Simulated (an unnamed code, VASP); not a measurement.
## Pd: VASP beside the unnamed code

The input INCAR:

```
ALGO = Normal
EDIFF = 1E-7
EDIFFG = -0.01
ENCUT = 500
GGA = CA
GGA_COMPAT = F
IBRION = 2
ISIF = 3
ISMEAR = -1
LASPH = T
LCHARG = F
LREAL = F
LWAVE = F
NELM = 120
NELMIN = 4
NSW = 80
PREC = Accurate
SIGMA = 0.05
```

File KPOINTS:

```
k-points
0
Gamma
  17 17 17
```

POSCAR

```
Pd
1.0
    0.0000000000      1.9449000000      1.9449000000
    1.9449000000      0.0000000000      1.9449000000
    1.9449000000      1.9449000000      0.0000000000
Pd
1
Direct
    0.0000000000      0.0000000000      0.0000000000
```

Input for the unnamed code:

```yaml
crystal:
  lattice:
    - [0.0, 1.9449, 1.9449]
    - [1.9449, 0.0, 1.9449]
    - [1.9449, 1.9449, 0.0]
  atoms:
    - { symbol: Pd, position: [0.0, 0.0, 0.0] }
basis:
  ecutwfc: 420
  xc_grid: 2
hamiltonian:
  xc: lda
  pseudopotentials: { kind: paw, paw: { folder: soft_1 } }
kpoints:
  mp_grid: { grid: [17, 17, 17] }
scf:
  occupations: { method: fermi_dirac, width: 0.05 }
  max_iter: 150
output:
  forces: true
  stress: true
relax:
  f_tol: 0.01
  max_steps: 60
  cell: {}
checkpoint:
  write: "../lda.run"
  compress: false
  write_wavefunctions: false
  write_every: 100000
```

Alike in both runs: task relaxation of cell and atoms; functional LDA; k mesh 17 × 17 × 17; occupations fermi-dirac, width 0.05 eV; no spin polarisation.

|  | VASP | unnamed code |
| --- | --- | --- |
| version | VASP 6.6.1 | unnamed code |
| potentials or method | VASP PAW LDA potentials, release 64 (Pd) | plane-wave PAW DFT |
| plane-wave cutoff (eV) | 500 | 420 |
| valence electrons in the cell | 10 | 18 |

The unnamed code gave:

- relaxed volume (Å³/atom): 14.15
- relaxed length of the cell vector where the two differ most in proportion (Å): 2.715

Question: Which values does VASP return?

Answer: Relaxed volume (Å³/atom): 14.17; relaxed length of the cell vector where the two differ most in proportion (Å): 2.716.

The unnamed code warns that its potentials were made for another functional, while VASP's fit it. LDA's correlation is that of Perdew and Zunger in VASP and of Perdew and Wang (1992) in the unnamed code. VASP's potentials hold 10 valence electrons a cell and the unnamed code's 18, so a difference there can come from the potentials and not from the codes.

Time and hardware:

|  | VASP | unnamed code |
| --- | --- | --- |
| wall time | not given | 3.4 s |
| run on | 1 core | 2 threads |
| processor | Intel Xeon 8481C | AMD EPYC 7R13 (Zen 3) |
| launch command | `mpirun -np 1 vasp_std > vasp.out` | `dft run input.yaml --threads 2 --pin off --max-ram 30146MiB --backend cpu --events-out ev --progress --plain --runs-dir out` |

Each run was timed once on a shared host, so it is rough. The unnamed code's time covers its whole relaxation, of 5 steps. The unnamed code was a development build.
